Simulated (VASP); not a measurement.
Wanted: the native input for a VASP 6.6.1 run.

```yaml
Task: single point
Functional: PBE
Potentials_or_basis: VASP PAW PBE potentials, release 64 (Al, Au)
Cutoff: 500 eV
k_mesh: 12 × 12 × 12
Occupations: gaussian, width 0.1 eV
Spin: no spin polarisation
Dipole_correction: no
Further_INCAR_settings: ALGO = Normal; EDIFF = 1e-06; NBANDS = 26
```

The structure of AlAu3 lies in POSCAR:

```
AlAu3
1.0
   -2.7015357309      2.7015357309      2.7015357309
    2.7015357309     -2.7015357309      2.7015357309
    2.7015357309      2.7015357309     -2.7015357309
Al Au
1 3
Direct
    0.0000000000      0.0000000000      0.0000000000
    0.5000000000      0.5000000000      0.0000000000
    0.5000000000      0.0000000000      0.5000000000
    0.0000000000      0.5000000000      0.5000000000
```

These files were run (other wordings do the same):

INCAR

```
PREC = Accurate
ENCUT = 500
EDIFF = 1E-6
ISMEAR = 0
SIGMA = 0.1
LREAL = False
LASPH = True
NELM = 120
ALGO = Normal
ISIF = 2
LWAVE = False
LCHARG = True
GGA = PE
LELF = True
LVHAR = True
NBANDS = 26
GGA_COMPAT = False
```

KPOINTS

```
Automatic mesh
0
Gamma
  12 12 12
```

Potentials or basis: VASP PAW PBE potentials, release 64 (Al, Au).

The run is started by

```sh
$ cat potpaw_PBE.64/Al/POTCAR potpaw_PBE.64/Au/POTCAR > POTCAR
$ mpirun -np 1 vasp_std > vasp.out
```

It gave:

- Pressure: -0.2 GPa
- Band gap on the k mesh: zero (bands 18 and 19 overlap by 3.97 eV)

Caveat: spin-orbit coupling is left out, which moves the levels of the heavy elements.

Wall time 100 s on 1 thread of Intel Xeon 8481C (shared host), peak memory 0.27 GiB.
